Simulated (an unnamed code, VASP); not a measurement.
# GaS in VASP and in the unnamed code

```xyz
8
Lattice="3.5850 0.0000 0.0000 -1.7925 3.1047 0.0000 0.0000 0.0000 15.5000" Properties=species:S:1:pos:R:3 pbc="T T T"
Ga    0.0000    2.0698    2.6350
Ga    1.7925    1.0349   10.3850
Ga    0.0000    2.0698    5.1150
Ga    1.7925    1.0349   12.8650
S     0.0000    2.0698    9.3000
S     1.7925    1.0349    1.5500
S     0.0000    2.0698   13.9500
S     1.7925    1.0349    6.2000
```

Alike in both runs: task relaxation of cell and atoms; functional LDA; k mesh 12 × 12 × 2; occupations fermi-dirac, width 0.02 eV; no spin polarisation.

```csv
,VASP,unnamed code
version,VASP 6.6.1,unnamed code
potentials or method,"VASP PAW LDA potentials, release 64 (Ga_d, S)",PAW plane waves
plane-wave cutoff (eV),500,420
valence electrons in the cell,76,76
```

```tsv
	VASP	unnamed code	unnamed code less VASP
gap on the k mesh at the Fermi level, each at its own relaxed structure (eV)	1.39	1.37	-0.024
relaxed volume (Å³/atom)	20.66	20.61	-0.048
relaxed length of the cell vector where the two differ most in proportion (Å)	15.255	15.228	-0.0279
```

The unnamed code warns that its potentials were made for another functional, while VASP's fit it. LDA's correlation is that of Perdew and Zunger in VASP and of Perdew and Wang (1992) in the unnamed code.

Run times:

- unnamed code: 39 s of wall time on 2 threads of an Intel Xeon Platinum 8375C (Ice Lake), started by `dft run input.yaml --threads 2 --pin off --max-ram 5632MiB --backend cpu --events-out ev --progress --plain --runs-dir out`.

Each run was timed once on a shared host, so it is rough. The unnamed code's time covers its whole relaxation, of 5 steps. The unnamed code was a development build. These times show the scale of the cost.
